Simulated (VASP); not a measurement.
Crystal: InAs.

```xyz
2
Lattice="0.0000 3.0180 3.0180 3.0180 0.0000 3.0180 3.0180 3.0180 0.0000" Properties=species:S:1:pos:R:3 pbc="T T T"
In    0.0000    0.0000    0.0000
As    4.5270    4.5270    4.5270
```

```yaml
Program: VASP 6.6.1
Task: relaxation of cell and atoms
Functional: b88 exchange, pbe correlation
Potentials_or_basis: VASP PAW PBE potentials, release 64 (In_d, As)
Cutoff: 500 eV
k_mesh: 8 × 8 × 8
Occupations: methfessel-paxton, width 0.1 eV
Spin: non-collinear spin, zero start, spin-orbit coupling
Starting_moments: "[[0.0, 0.0, 0.0], [0.0, 0.0, 0.0]] μB"
```

At the start: pressure 4.2 GPa; volume 27.49 Å³/atom.

Question: How do energy, volume and symmetry change on relaxing?

Answer: Over 3 steps the energy falls by 24.7 meV/atom and the volume is 29.53 Å³/atom (+7.4 %); space group F-43m (No. 216, to 0.1 Å) before and after; moment 0.00 μB per cell.

The path:
```
step  energy change (eV)  largest force (eV/Å)  pressure (GPa)  volume (Å³)
   1              0.0000                0.0000            4.16        54.98
   2             -0.0418                0.0000           -1.34        60.85
   3             -0.0495                0.0000            0.01        59.06
```

Final structure:
```
In As
1.0
     0.00000    3.09093    3.09093
     3.09093    0.00000    3.09093
     3.09093    3.09093    0.00000
In As
1 1
Direct
  0.00000 0.00000 0.00000
  0.75000 0.75000 0.75000
```

Caveat: the PAW data sets were made with another functional, which shifts forces and pressure a little.

Timing: the VASP run behind this (2 atoms in its input) needed 7 min of wall time on one MPI rank of AMD EPYC 7R43 (Zen 3). Launch command: `mpirun -np 1 vasp_ncl > vasp.out`. The host was shared, so the time is rough.
